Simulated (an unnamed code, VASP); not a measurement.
Two plane-wave programs on SnTe2

The input INCAR:

```
ALGO = Normal ; EDIFF = 1E-7
ENCUT = 520 ; GGA = PE
ISIF = 2 ; ISMEAR = -1
LASPH = True ; LCHARG = False
LREAL = False ; LWAVE = False
NBANDS = 35 ; NELM = 100
PREC = Accurate ; SIGMA = 0.02
```

Contents of KPOINTS:

```
k-points
0
Gamma
  4 4 6
```

The input POSCAR:

```
SnTe2
1.0
    6.9585660208      0.0000000000      0.0000000000
    0.0000000000      6.9585660208      0.0000000000
    0.0000000000      0.0000000000      4.4179121918
Sn Te
2 4
Direct
    0.0000000000      0.0000000000      0.0000000000
    0.5000000000      0.5000000000      0.5000000000
    0.3023537548      0.3023537548      0.0000000000
    0.1976462452      0.8023537548      0.5000000000
    0.8023537548      0.1976462452      0.5000000000
    0.6976462452      0.6976462452      0.0000000000
```

Input for the unnamed code:

```yaml
crystal:
  lattice:
    - [6.9585660208, 0.0, 0.0]
    - [0.0, 6.9585660208, 0.0]
    - [0.0, 0.0, 4.4179121918]
  atoms:
    - { symbol: Sn, position: [0.0, 0.0, 0.0] }
    - { symbol: Sn, position: [0.5, 0.5, 0.5] }
    - { symbol: Te, position: [0.3023537548, 0.3023537548, 0.0] }
    - { symbol: Te, position: [0.1976462452, 0.8023537548, 0.5] }
    - { symbol: Te, position: [0.8023537548, 0.1976462452, 0.5] }
    - { symbol: Te, position: [0.6976462452, 0.6976462452, 0.0] }
kpoints:
  mp_grid: { grid: [4, 4, 6] }
  band_path:
    path:
      - [[0.0, 0.0, 0.0], [-3.629201717876e-51, 0.5, 0.0], [0.5, 0.5, 0.0], [0.0, 0.0, 0.0], [0.0, 0.0, 0.5], [-3.629201717876e-51, 0.5, 0.5], [0.5, 0.5, 0.5], [0.0, 0.0, 0.5]]
      - [[-3.629201717876e-51, 0.5, 0.0], [-3.629201717876e-51, 0.5, 0.5]]
      - [[0.5, 0.5, 0.0], [0.5, 0.5, 0.5]]
    npoints: 10
hamiltonian:
  xc: pbe
scf:
  occupations: { method: fermi_dirac, width: 0.02 }
  n_extra_bands: 5
output:
  forces: true
  stress: true
  eigenvalues: true
```

Alike in both runs: task single point; functional PBE; k mesh 4 × 4 × 6; occupations fermi-dirac, width 0.02 eV; no spin polarisation.

```csv
,VASP,unnamed code
version,VASP 6.6.1,unnamed code
potentials or method,"VASP PAW PBE potentials, release 64 (Sn_d, Te)","plane waves, PAW"
plane-wave cutoff (eV),520,420
valence electrons in the cell,52,92
```

|  | VASP | unnamed code | unnamed code less VASP |
| --- | --- | --- | --- |
| pressure (GPa) | 1.1 | 1.1 | +0.01 |
| traceless stress, the component that is largest in VASP (GPa) | 0.27 | 0.26 | -0.011 |
| rms of the force components (eV/Å) | 0.042 | 0.041 | -0.0009 |

Atom by atom the forces differ by 0.001 eV/Å (rms over components). VASP's potentials hold 52 valence electrons a cell and the unnamed code's 92, so a difference there can come from the potentials and not from the codes.

Spin-orbit coupling is off throughout.

How long it took:

|  | unnamed code | VASP |
| --- | --- | --- |
| wall time | 16 s | not given |
| run on | 2 threads | 1 core |
| processor | AMD EPYC 7R13 (Zen 3) | Intel Xeon 6975P-C (Granite Rapids) |
| launch command | `dft run input.yaml --threads 2 --pin off --max-ram 29491MiB --backend cpu --events-out ev --progress --plain --runs-dir out` | `mpirun -np 1 vasp_std > vasp.out` |

Each run was timed once on a shared host, so it is rough. A time includes anything else that the run computed. The unnamed code was a development build.
